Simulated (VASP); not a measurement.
Wanted: the native input for a VASP 6.6.1 run.

```yaml
Task: relaxation of the atoms
Functional: PBEsol
Potentials_or_basis: VASP PAW PBE potentials, release 64 (C, O)
Cutoff: 520 eV
k_mesh: 2 × 2 × 1
Occupations: fermi-dirac, width 0.05 eV
Spin: collinear spin, ferromagnetic start
Starting_moments: "[0.0, 0.0, 0.0, 0.0, 0.0, 0.0, 0.0, 0.0, 0.0, 0.0, 0.0, 0.0, 0.0, 0.0, 0.0, 0.0, 0.0, 0.0, 1.0] μB"
Dipole_correction: no
Further_INCAR_settings: LREAL = Auto; ALGO = Normal; EDIFF = 1e-06; IBRION = 2; EDIFFG = -0.08; NSW = 45
```

The structure of C18O lies in POSCAR:

```
C18O
1.0
    7.3980000000      0.0000000000      0.0000000000
   -3.6990000000      6.4068560000      0.0000000000
    0.0000000000      0.0000000000     11.0000000000
C O
18 1
Direct
    0.0000000000      0.0000000000      0.0909091000
    0.2222222000      0.1111111000      0.0909091000
    0.0000000000      0.3333333000      0.0909091000
    0.2222222000      0.4444444000      0.0909091000
    0.0000000000      0.6666667000      0.0909091000
    0.2222222000      0.7777778000      0.0909091000
    0.3333333000      0.0000000000      0.0909091000
    0.5555556000      0.1111111000      0.0909091000
    0.3333333000      0.3333333000      0.0909091000
    0.5555556000      0.4444444000      0.0909091000
    0.3333333000      0.6666667000      0.0909091000
    0.5555556000      0.7777778000      0.0909091000
    0.6666667000      0.0000000000      0.0909091000
    0.8888889000      0.1111111000      0.0909091000
    0.6666667000      0.3333333000      0.0909091000
    0.8888889000      0.4444444000      0.0909091000
    0.6666667000      0.6666667000      0.0909091000
    0.8888889000      0.7777778000      0.0909091000
    0.6080733000      0.9222093000      0.2127273000
```

One way to write it, as run:

INCAR

```
SYSTEM = C18O
PREC = Accurate
ENCUT = 520
EDIFF = 1E-6
ISMEAR = -1
SIGMA = 0.05
LREAL = Auto
LASPH = .True.
NELM = 150
ALGO = Normal
ISIF = 2
LWAVE = .False.
LCHARG = .False.
ISPIN = 2
MAGMOM = 0 0 0 0 0 0 0 0 0 0 0 0 0 0 0 0 0 0 1
LORBIT = 11
GGA = PS
IBRION = 2
NSW = 45
EDIFFG = -0.08
```

KPOINTS

```
Automatic mesh
0
Gamma
  2 2 1
  0 0 0
```

Potentials or basis: VASP PAW PBE potentials, release 64 (C, O).

Run with:

```bash
$ cat potpaw_PBE.64/C/POTCAR potpaw_PBE.64/O/POTCAR > POTCAR
$ mpirun -np 4 vasp_std > vasp.out
```

It gave:

* Energy gained by relaxing: 64.5 meV/atom
* Ionic steps: 22
* Largest force after relaxing: 0.070 eV/Å
* Band gap on the k mesh: 0.20 eV
* Net moment: 0.00 μB per cell
* Valence electrons inside the program's atomic spheres: C 2.64, 2.65, 2.66, 2.58 (each value once); O 5.01

Caveat: the k points lie up to 0.49 Å⁻¹ apart; there is no dipole correction, which matters where the two faces differ; the PAW data sets were made with another functional, which shifts forces and pressure a little; the relaxation stopped at a loose force limit of 0.08 eV/Å, so its end isn't a converged minimum.

Wall time 32 min on 4 MPI ranks on Intel(R) Xeon(R) Platinum 8488C (Sapphire Rapids), with other jobs on the host, peak memory 0.33 GiB a rank.
